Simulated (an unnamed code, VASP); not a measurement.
CoSi in VASP and in the unnamed code

Contents of INCAR:

```
  PREC = Accurate
  ENCUT = 540
  EDIFF = 1E-7
  ISMEAR = 0
  SIGMA = 0.2
  LREAL = False
  LASPH = True
  NELM = 300
  ALGO = All
  ISIF = 3
  LWAVE = False
  LCHARG = False
  ISPIN = 2
  MAGMOM = 3 0
  LORBIT = 11
  LMAXMIX = 4
  GGA = PE
  IBRION = 2
  NSW = 36
  EDIFFG = -0.08
  GGA_COMPAT = False
  NELMIN = 4
  ISEARCH = 1
  KPAR = 4
```

KPOINTS

```
Automatic mesh
0
Gamma
  9 9 4
```

File POSCAR:

```
CoSi
1.0
    2.5223207200      0.0000000000      0.0000000000
   -1.2611603600      2.1843938200      0.0000000000
    0.0000000000      0.0000000000      4.6362802600
Co Si
1 1
Direct
    0.6666666700      0.3333333300      0.0000000000
    0.0000000000      0.0000000000      0.5000000000
```

Input for the unnamed code:

```yaml
crystal:
  lattice:
    - [2.52232072, 0.0, 0.0]
    - [-1.26116036, 2.18439382, 0.0]
    - [0.0, 0.0, 4.63628026]
  atoms:
    - { symbol: Co, position: [0.66666667, 0.33333333, 0.0], spin: 3.0 }
    - { symbol: Si, position: [0.0, 0.0, 0.5] }
basis:
  ecutwfc: 420
kpoints:
  mp_grid: { grid: [9, 9, 4] }
hamiltonian:
  xc: pbe
scf:
  occupations: { method: gaussian, width: 0.2 }
  lower_state_search: "off"
output:
  forces: true
  stress: true
  eigenvalues: true
  populations: true
magnetization:
  spin_polarized: true
relax:
  adjacent_minimum: "off"
  f_tol: 0.08
  max_steps: 16
  cell: { stress_tol: 0.8 }
```

Change from the starting cell: species swapped into the CdIn type (P-6m2, No. 187).

Alike in both runs: task relaxation of cell and atoms; functional PBE; k mesh 9 × 9 × 4; occupations gaussian, width 0.2 eV; collinear spin.

|  | VASP | unnamed code |
| --- | --- | --- |
| version | VASP 6.6.1 | unnamed code |
| potentials or method | VASP PAW PBE potentials, release 64 (Co, Si) | scalar-relativistic, plane waves, PAW |
| plane-wave cutoff (eV) | 540 | 420 |
| valence electrons in the cell | 13 | 21 |

```csv
,VASP,unnamed code,unnamed code less VASP
"gap on the k mesh at the Fermi level, each at its own relaxed structure (eV)",none,none,-
net moment per atom (μB),0.16,0.17,+0.005
size of the moment on the site where the two differ most (μB),0.34,0.35,+0.012
relaxed volume (Å³/atom),11.28,11.27,-0.014
relaxed length of the cell vector where the two differ most in proportion (Å),3.549,3.547,-0.0022
```

Site moments also hang on the region over which each program counts them. A gap of «none» marks a metal or a gap that the smearing closes. VASP's potentials hold 13 valence electrons a cell and the unnamed code's 21, so a difference there can come from the potentials and not from the codes.

Cost of the runs:

|  | VASP | unnamed code |
| --- | --- | --- |
| wall time | not given | 90 s |
| run on | 4 cores (one MPI rank each) | 1 thread |
| processor | Intel Xeon 6975P-C (Granite Rapids) | Intel Xeon at 2.5 GHz (Skylake/Cascade Lake) |
| launch command | `mpirun -np 4 vasp_std > vasp.out` | `dft run input.yaml --threads 1 --pin off --max-ram 2560MiB --backend cpu --events-out ev --progress --plain --runs-dir out` |

Each run was timed once on a host shared with other jobs, which can slow it. The unnamed code's time covers its whole relaxation, of 8 steps. The unnamed code was a development build.
